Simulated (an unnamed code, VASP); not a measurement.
**CuO: VASP beside the unnamed code**

The input INCAR:

```
SYSTEM = CuO
PREC     = Accurate       ! precision mode
ENCUT    = 520            ! plane-wave cutoff, eV
EDIFF    = 1E-7           ! SCF threshold, eV
ISMEAR   = 0              ! smearing method
SIGMA    = 0.1            ! smearing width, eV
LREAL    = .FALSE.        ! projectors in reciprocal space
LASPH    = .TRUE.         ! aspherical terms in the spheres
NELM     = 60             ! most SCF steps
ALGO     = Normal         ! electronic algorithm
ISIF     = 2              ! what is computed and relaxed
LWAVE    = .FALSE.        ! write WAVECAR
LCHARG   = .TRUE.         ! write CHGCAR
GGA      = PS             ! functional
LELF     = .TRUE.         ! ELF
LVHAR    = .TRUE.       
NBANDS   = 25             ! bands
```

The input KPOINTS:

```
regular mesh
0
G
  8 8 4
  0 0 0
```

Contents of POSCAR:

```
CuO
1.0
    2.3404404522     -1.7107783127     -0.0229301573
    2.3197430003      1.6824555157     -0.0101368612
   -0.8908838133      0.0240860588      5.0786274137
Cu O
2 2
Direct
   -0.0082652229      0.4939545091     -0.0055067082
    0.4909130835     -0.0195801087      0.4987901057
    0.5733962104      0.3983939412      0.2576963426
    0.3918683292      0.5610426818      0.7397132466
```

Input for the unnamed code:

```yaml
crystal:
  lattice:
    - [2.3404404522, -1.7107783127, -0.0229301573]
    - [2.3197430003, 1.6824555157, -0.0101368612]
    - [-0.8908838133, 0.0240860588, 5.0786274137]
  atoms:
    - { symbol: Cu, position: [-0.0082652229, 0.4939545091, -0.0055067082] }
    - { symbol: Cu, position: [0.4909130835, -0.0195801087, 0.4987901057] }
    - { symbol: O, position: [0.5733962104, 0.3983939412, 0.2576963426] }
    - { symbol: O, position: [0.3918683292, 0.5610426818, 0.7397132466] }
basis:
  ecutwfc: 420
kpoints:
  mp_grid: { grid: [8, 8, 4] }
hamiltonian:
  xc: pbesol
scf:
  occupations: { method: gaussian, width: 0.1 }
output:
  forces: true
  stress: true
  eigenvalues: true
```

Change from the starting cell: kmesh displaced: [8, 8, 4] Gamma-centred.

Alike in both runs: task single point; functional PBEsol; k mesh 8 × 8 × 4; occupations gaussian, width 0.1 eV; no spin polarisation.

|  | VASP | unnamed code |
| --- | --- | --- |
| version | VASP 6.6.1 | unnamed code |
| potentials or method | VASP PAW PBE potentials, release 64 (Cu, O) | scalar-relativistic, plane waves, PAW |
| plane-wave cutoff (eV) | 520 | 420 |
| valence electrons in the cell | 34 | 50 |

```tsv
	VASP	unnamed code	unnamed code less VASP
gap on the k mesh at the Fermi level (eV)	none	none	-
pressure (GPa)	-0.7	-1.4	-0.67
traceless stress, the component that is largest in VASP (GPa)	-2.36	-2.58	-0.219
rms of the force components (eV/Å)	0.332	0.329	-0.0029
```

VASP's potentials were made for PBE, not for PBEsol. Atom by atom the forces differ by 0.022 eV/Å (rms over components). A gap of «none» marks a metal or a gap that the smearing closes. VASP's potentials hold 34 valence electrons a cell and the unnamed code's 50, so a difference there can come from the potentials and not from the codes.

Run times:

|  | VASP | unnamed code |
| --- | --- | --- |
| wall time | not given | 12 s |
| run on | 1 core | 1 thread |
| processor | Intel Xeon 8259CL | Intel Xeon at 2.7 GHz |
| launch command | `mpirun -np 1 vasp_std > vasp.out` | `dft run input.yaml --threads 1 --pin off --max-ram 2560MiB --backend cpu --events-out ev --progress --plain --runs-dir out` |

Each run was timed once on a host shared with other jobs, which can slow it. A time includes anything else that the run computed. The unnamed code was a development build.
